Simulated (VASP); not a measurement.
# Sr4Ti4H3NO12 in VASP: notebook

Runs on Sr4Ti4H3NO12. Level: LDA. Tasks: single point.

Program: VASP 6.6.1. These are calculated values, not measurements. Logs are shortened: lines on timing, memory, paths and dates and some standing lists are left out, and cuts for length are marked.

### 1 The cell of the first run

The cell holds a slab with vacuum, 24 atoms: a = 5.514 Å, b = 7.798 Å, c = 17.136 Å, α = 90.00°, β = 90.00°, γ = 90.00°.

### 2 Single point, LDA

File INCAR:

```
SYSTEM = Sr4Ti4H3NO12
PREC = Accurate ; ENCUT = 520
EDIFF = 1E-7 ; ISMEAR = 0
SIGMA = 0.05 ; LREAL = Auto
LASPH = .True. ; NELM = 100
ALGO = Normal ; ISIF = 2
LWAVE = .False. ; LCHARG = .False.
GGA = CA ; NBANDS = 102
```

File KPOINTS:

```
Automatic mesh
0
Gamma
  2 2 1
  0 0 0
```

File POSCAR:

```
Sr4Ti4H3NO12
1.0
    5.5140190000      0.0000000000      0.0000000000
    0.0000000000      7.7980000000      0.0000000000
    0.0000000000      0.0000000000     17.1355140000
Sr Ti O N H
4 4 12 1 3
Direct
    0.4999999093      0.2500000000      0.0583583311
   -0.1070966567      0.2484472942      0.2610573573
    0.4999999093      0.7500000000      0.0583583311
   -0.1085016210      0.7504281867      0.2476373338
    0.0000000000      0.0000000000      0.0583583311
    0.4356174689      0.0003776609      0.2145787982
    0.0000000000      0.5000000000      0.0583583311
    0.4353325587      0.4995915619      0.2146642348
    0.3020856475      0.0005561682      0.0894528755
    0.7536343273     -0.0025373173      0.1197306366
    0.0000000000      0.2500000000      0.0583583311
    0.6437952064     -0.0060047448      0.2904027273
    0.1438121631      0.0000465504      0.2522386548
    0.4792148885      0.2500661708      0.1900736681
    0.3021861187      0.4994470377      0.0894644888
    0.7536232646      0.5025120544      0.1196306688
    0.0000000000      0.7500000000      0.0583583311
    0.6444736589      0.5058747115      0.2904036027
    0.1434955157      0.4997741729      0.2525883379
    0.4672530145      0.7499163888      0.1882492115
   -0.0748758755      0.2737730187      0.4141365704
   -0.2610018210      0.2613566299      0.4116352740
   -0.0130993383      0.2020937420      0.4595390602
   -0.0362764437      0.3999097204      0.4232017201
```

Potentials or basis: VASP PAW LDA potentials, release 64 (Sr_sv, Ti_sv, O, N, H).

Launch:

```console
$ cat potpaw_LDA.64/Sr_sv/POTCAR potpaw_LDA.64/Ti_sv/POTCAR potpaw_LDA.64/O/POTCAR potpaw_LDA.64/N/POTCAR potpaw_LDA.64/H/POTCAR > POTCAR
$ mpirun -np 1 vasp_std > vasp.out
```

OUTCAR:

```text
SYSTEM = Sr4Ti4H3NO12
   PREC = Accurate
   ENCUT = 520
   EDIFF = 1E-7
   ISMEAR = 0
   LREAL = Auto
   LASPH = .True.
   NELM = 100
   ISIF = 2
   GGA = CA

 ion  position               nearest neighbor table
   1  0.500  0.250  0.058-  14 2.26  15 2.29   9 2.29  16 2.63  10 2.63  11 2.76  11 2.76   6 3.33
                             8 3.33   7 3.38   5 3.38   7 3.38   5 3.38   3 3.90   3 3.90   2 4.09
   2  0.893  0.248  0.261-  13 2.39  19 2.40  12 2.47  18 2.48  14 2.59  21 2.64  22 2.72  10 3.21
                            16 3.22   6 3.28   8 3.29  14 3.45  11 3.52   6 3.65   8 3.66   4 3.89
   3  0.500  0.750  0.058-  20 2.23  15 2.30   9 2.30  16 2.60  10 2.60  17 2.76  17 2.76   6 3.33
                             8 3.33   7 3.38   5 3.38   7 3.38   5 3.38   4 3.90   1 3.90   1 3.90
   4  0.891  0.750  0.248-  13 2.39  19 2.40  12 2.45  18 2.46  20 2.55  10 3.02  16 3.02   6 3.23
                             8 3.24  17 3.30  20 3.33   6 3.62   8 3.62   5 3.83   7 3.83   2 3.89
   5  0.000  0.000  0.058-  10 1.72   9 1.75  11 1.95  17 1.95   1 3.38   3 3.38   1 3.38   3 3.38
                             4 3.83   2 4.02
   6  0.436  0.000  0.215-  13 1.73  12 1.73  14 2.01  20 2.01   9 2.27  10 2.39   4 3.23   2 3.28
                             1 3.33   3 3.33   4 3.62   2 3.65
   7  0.000  0.500  0.058-  16 1.72  15 1.75  11 1.95  17 1.95   1 3.38   3 3.38   1 3.38   3 3.38
                             4 3.83
   8  0.435  0.500  0.215-  19 1.74  18 1.74  14 2.01  20 2.01  15 2.27  16 2.39   4 3.24   2 3.29
                             1 3.33   3 3.33   4 3.62   2 3.66
   9  0.302  0.001  0.089-   5 1.75   6 2.27   1 2.29   3 2.30
  10  0.754  0.997  0.120-   5 1.72   6 2.39   3 2.60   1 2.63   4 3.02   2 3.21
  11  0.000  0.250  0.058-   5 1.95   7 1.95   1 2.76   1 2.76   2 3.52
  12  0.644  0.994  0.290-   6 1.73   4 2.45   2 2.47
  13  0.144  0.000  0.252-   6 1.73   2 2.39   4 2.39
  14  0.479  0.250  0.190-   8 2.01   6 2.01   1 2.26   2 2.59   2 3.45
  15  0.302  0.499  0.089-   7 1.75   8 2.27   1 2.29   3 2.30
  16  0.754  0.503  0.120-   7 1.72   8 2.39   3 2.60   1 2.63   4 3.02   2 3.22
  17  0.000  0.750  0.058-   5 1.95   7 1.95   3 2.76   3 2.76   4 3.30
  18  0.644  0.506  0.290-   8 1.74   4 2.46   2 2.48
  19  0.143  0.500  0.253-   8 1.74   4 2.40   2 2.40
  20  0.467  0.750  0.188-   8 2.01   6 2.01   3 2.23   4 2.55   4 3.33
  21  0.925  0.274  0.414-  23 1.02  24 1.02  22 1.03   2 2.64
  22  0.739  0.261  0.412-  21 1.03   2 2.72
  23  0.987  0.202  0.460-  21 1.02
  24  0.964  0.400  0.423-  21 1.02

  LATTYP: Found a simple orthorhombic cell.
 ALAT       =     5.5140190000
 B/A-ratio  =     1.4142134802
 C/A-ratio  =     3.1076269414

  Lattice vectors:

 A1 = (   5.5140190000,   0.0000000000,   0.0000000000)
 A2 = (   0.0000000000,   7.7980000000,   0.0000000000)
 A3 = (   0.0000000000,   0.0000000000,  17.1355140000)

Analysis of symmetry for initial positions (statically):
=====================================================================
 Subroutine PRICEL returns:
 Original cell was already a primitive cell.

 Routine SETGRP: Setting up the symmetry group for a
 simple orthorhombic supercell.

 Subroutine GETGRP returns: Found  1 space group operations
 (whereof  1 operations were pure point group operations)
 out of a pool of  8 trial point group operations.

The static configuration has the point symmetry C_1 .

Analysis of symmetry for dynamics (positions and initial velocities):
=====================================================================
 Subroutine PRICEL returns:
 Original cell was already a primitive cell.

 Routine SETGRP: Setting up the symmetry group for a
 simple orthorhombic supercell.

 Subroutine GETGRP returns: Found  1 space group operations
 (whereof  1 operations were pure point group operations)
 out of a pool of  8 trial point group operations.

The dynamic configuration has the point symmetry C_1 .

 Subroutine INISYM returns: Found  1 space group operations
 (whereof  1 operations are pure point group operations),
 and found     1 'primitive' translations

----------------------------------------------------------------------------------------

                                     Primitive cell

  volume of cell :     736.7983

  direct lattice vectors                    reciprocal lattice vectors
     5.514019000  0.000000000  0.000000000     0.181355922  0.000000000  0.000000000
[... 58 lines left out ...]

----------------------------------------------------------------------------------------

 KPOINTS: Automatic mesh

Automatic generation of k-mesh.
 Grid dimensions read from file:
 generate k-points for:    2    2    1

 Generating k-lattice:

  Cartesian coordinates                     Fractional coordinates (reciprocal lattice)
     0.090677961  0.000000000  0.000000000     0.500000000  0.000000000  0.000000000
     0.000000000  0.064119005  0.000000000     0.000000000  0.500000000  0.000000000
     0.000000000  0.000000000  0.058358331     0.000000000  0.000000000  1.000000000

  Length of vectors
     0.090677961  0.064119005  0.058358331

  Shift w.r.t. Gamma in fractional coordinates (k-lattice)
     0.000000000  0.000000000  0.000000000

 Subroutine IBZKPT returns following result:
 ===========================================

 Found      4 irreducible k-points:

 Following reciprocal coordinates:
            Coordinates               Weight
  0.000000  0.000000  0.000000      1.000000
  0.500000  0.000000  0.000000      1.000000
  0.000000  0.500000  0.000000      1.000000
  0.500000  0.500000  0.000000      1.000000
   k-points           NKPTS =      4   k-points in BZ     NKDIM =      4   number of bands    NBANDS=    102
   number of dos      NEDOS =    301   number of ions     NIONS =     24
   total plane-waves  NPLWV = 322560
   dimension x,y,z NGX =    42 NGY =   60 NGZ =  128
   dimension x,y,z NGXF=    84 NGYF=  120 NGZF=  256
   ions per type =               4   4  12   1   3
   NGX,Y,Z   is equivalent  to a cutoff of  12.66, 12.79, 12.42 a.u.
   NGXF,Y,Z  is equivalent  to a cutoff of  25.33, 25.58, 24.84 a.u.
 SYSTEM =  Sr4Ti4H3NO12
   PREC   = accura    normal or accurate (medium, high low for compatibility)
   ISTART =      0    job   : 0-new  1-cont  2-samecut
   ICHARG =      2    charge: 1-file 2-atom 10-const
   ISPIN  =      1    spin polarized calculation?
   LNONCOLLINEAR =      F non collinear calculations
   LSORBIT =      F    spin-orbit coupling
   LASPH  =      T    aspherical Exc in radial PAW
   ENCUT  =  520.0 eV  38.22 Ry    6.18 a.u.  10.25 14.50 31.86*2*pi/ulx,y,z
   NELM   =    100;   NELMIN=  2; NELMDL= -5     # of ELM steps
   EDIFF  = 0.1E-06   stopping-criterion for ELM
   LREAL  =      T    real-space projection
   EDIFFG = 0.1E-05   stopping-criterion for IOM
   NSW    =      0    number of steps for IOM
   IBRION =     -1    ionic relax: 0-MD 1-quasi-New 2-CG
   NFREE  =      0    steps in history (QN), initial steepest desc. (CG)
   ISIF   =      2    stress and relaxation
   ISYM   =      2    0-nonsym 1-usesym 2-fastsym
   POTIM  = 0.5000    time-step for ionic-motion
   TEBEG  =    0.0;   TEEND  =   0.0 temperature during run
   PSTRESS=    0.0 pullay stress
   NELECT =     168.0000    total number of electrons
   NUPDOWN=      -1.0000    fix difference up-down
   EMIN   =  10.00;   EMAX   =-10.00  energy-range for DOS
   EFERMI =   0.00;   METHOD = LEGACY
   ISMEAR =     0;   SIGMA  =   0.05  broadening in eV -4-tet -1-fermi 0-gaus
   EFERMI_NEDOS =   21; number of points for ismear=-14 and -15
   IALGO  =     38    algorithm
   IMIX   =      4    mixing-type and parameters
     AMIX     =   0.40;   BMIX     =  1.00
     AMIX_MAG =   1.60;   BMIX_MAG =  1.00
  volume/ion in A,a.u.               =      30.70       207.17
  Fermi-wavevector in a.u.,A,eV,Ry     =   1.000142  1.889995 13.609694  1.000284
  Thomas-Fermi vector in A             =   2.132479
   LORBIT       =      0    0 simple, 1 ext, 2 COOP (PROOUT), +10 PAW based schemes
   GGA     = CA    functional components
   LHFCALC =     F    Hartree Fock is set to
   AEXX    =    0.0000 exact exchange contribution
   IVDW    =     0    specifies the selected vdW correction
   LEPSILON=     F    determine dielectric tensor
   LRPA    =     F    only Hartree local field effects (RPA)
 non-spin polarized calculation
 Gauss-broadening in eV      SIGMA  =   0.05
  energy-cutoff  :      520.00
  volume of cell :      736.80
 maximum number of plane-waves:     19844
 NGX is ok and might be reduce to    42

 number of electron     168.0000016 magnetization

 Free energy of the ion-electron system (eV)
  ---------------------------------------------------
  ext. energy  EPLUGINS =         0.00000000
  ---------------------------------------------------
  free energy    TOTEN  =      -185.97459863 eV

  energy without entropy =     -185.97355397  energy(sigma->0) =     -185.97407630

 E-fermi :  -1.0832     XC(G=0):  -5.1558

 val. band max:       -1.1668120673   @ k =   0.0000   0.5000   0.0000
 cond. band min:      -1.0020664188   @ k =   0.0000   0.0000   0.0000
 fundamental gap:      0.1647456485
 Fermi energy:        -1.0832155357

 k-point     1 :       0.0000    0.0000    0.0000
  band No.  band energies     occupation
      1     -57.6609      2.00000
      2     -57.6584      2.00000
      3     -55.5552      2.00000
      4     -55.5311      2.00000
      5     -34.5901      2.00000
      6     -34.5826      2.00000
[... 385 lines left out ...]
     95       2.3960      0.00000
     96       2.3994      0.00000
 [bands above 96 left out]

------------------------ aborting loop because EDIFF is reached ----------------------------------------

  FORCE on cell =-STRESS in cart. coord.  units (eV):
  Direction    XX          YY          ZZ          XY          YZ          ZX
  --------------------------------------------------------------------------------------
  -------------------------------------------------------------------------------------
  Total       12.6290472      1.6405840      1.9180040     -0.0642832      0.1521016     -0.6059285
  in kB       27.4620241      3.5674707      4.1707242     -0.1397847      0.3307468     -1.3175992
  external PRESSURE =      11.7334063 kB  Pullay stress =       0.0000000 kB

 VOLUME and BASIS-vectors are now :
 -----------------------------------------------------------------------------
  energy-cutoff  :      520.00
  volume of cell :      736.80
      direct lattice vectors                 reciprocal lattice vectors
     5.514019000  0.000000000  0.000000000     0.181355922  0.000000000  0.000000000
     0.000000000  7.798000000  0.000000000     0.000000000  0.128238010  0.000000000
     0.000000000  0.000000000 17.135514000     0.000000000  0.000000000  0.058358331

 POSITION                                       TOTAL-FORCE (eV/Angst)
 -----------------------------------------------------------------------------------
      2.75701      1.94950      1.00000         0.610143      0.001869      1.178263
      4.92349      1.93739      4.47335         0.066891     -0.004591     -0.030345
      2.75701      5.84850      1.00000         0.496157     -0.001397      0.930587
      4.91574      5.85184      4.24339         0.013056     -0.012044      0.057833
      0.00000      0.00000      1.00000        -0.229467      0.047781      1.392574
      2.40200      0.00294      3.67692         0.071582      0.013464     -0.207116
[... 16 lines left out ...]
      5.44179      1.57593      7.87444         0.148045     -0.143247      0.035888
      5.31399      3.11850      7.25178         0.041919      0.225185      0.004195
 -----------------------------------------------------------------------------------
    total drift:                                0.001584     -0.003792     -0.009068

  FREE ENERGIE OF THE ION-ELECTRON SYSTEM (eV)
  ---------------------------------------------------
  free  energy   TOTEN  =      -185.9745986336 eV

  energy  without entropy=     -185.9735539654  energy(sigma->0) =     -185.97407630
```

Wall time 17 min (1 thread of Intel Xeon Platinum 8488C (Sapphire Rapids), shared host); peak memory 0.67 GiB.

Results:

| Property | Result |
| --- | --- |
| Free energy | -185.9746 eV |
| Largest force | 3.040 eV/Å |
| Band gap on the k mesh | 0.16 eV (least direct gap 0.27 eV) |

Forces on the atoms (eV/Å):
```
Sr   0.610  0.002  1.178
Sr   0.067 -0.005 -0.030
Sr   0.496 -0.001  0.931
Sr   0.013 -0.012  0.058
Ti  -0.229  0.048  1.393
Ti   0.072  0.013 -0.207
Ti  -0.222 -0.049  1.379
Ti   0.082 -0.023 -0.166
O    0.095 -0.005  0.088
O   -0.146  0.014  0.213
O   -0.351 -0.003 -3.020
O    0.104  0.054  0.218
O   -0.114 -0.048  0.089
O   -0.055  0.003  0.065
O    0.083  0.004  0.104
O   -0.153 -0.012  0.219
O   -0.191  0.003 -2.998
O    0.115 -0.076  0.268
O   -0.098  0.021  0.130
O    0.031 -0.011  0.136
N   -0.535 -0.072 -0.215
H    0.137  0.073  0.130
H    0.148 -0.143  0.036
H    0.042  0.225  0.004
```

Levels at points of the mesh, in eV from the valence-band top:
| k point | band 81 | band 82 | band 83 | band 84 | band 85 | band 86 | band 87 | band 88 |
| --- | --- | --- | --- | --- | --- | --- | --- | --- |
| (0.00, 0.00, 0.00) | -0.40 | -0.16 | -0.14 | -0.11 | 0.16 | 0.76 | 1.54 | 2.21 |
| (0.50, 0.00, 0.00) | -0.29 | -0.12 | -0.11 | -0.07 | 0.90 | 1.10 | 1.33 | 1.62 |
| (0.00, 0.50, 0.00) | -0.48 | -0.43 | -0.02 | 0.00 | 0.46 | 0.46 | 2.10 | 2.10 |
| (0.50, 0.50, 0.00) | -0.38 | -0.33 | -0.09 | -0.04 | 0.86 | 0.86 | 1.76 | 1.77 |

Caveat: the k points lie up to 0.57 Å⁻¹ apart; there is no dipole correction, which matters where the two faces differ.

[end of part 1 of 2]
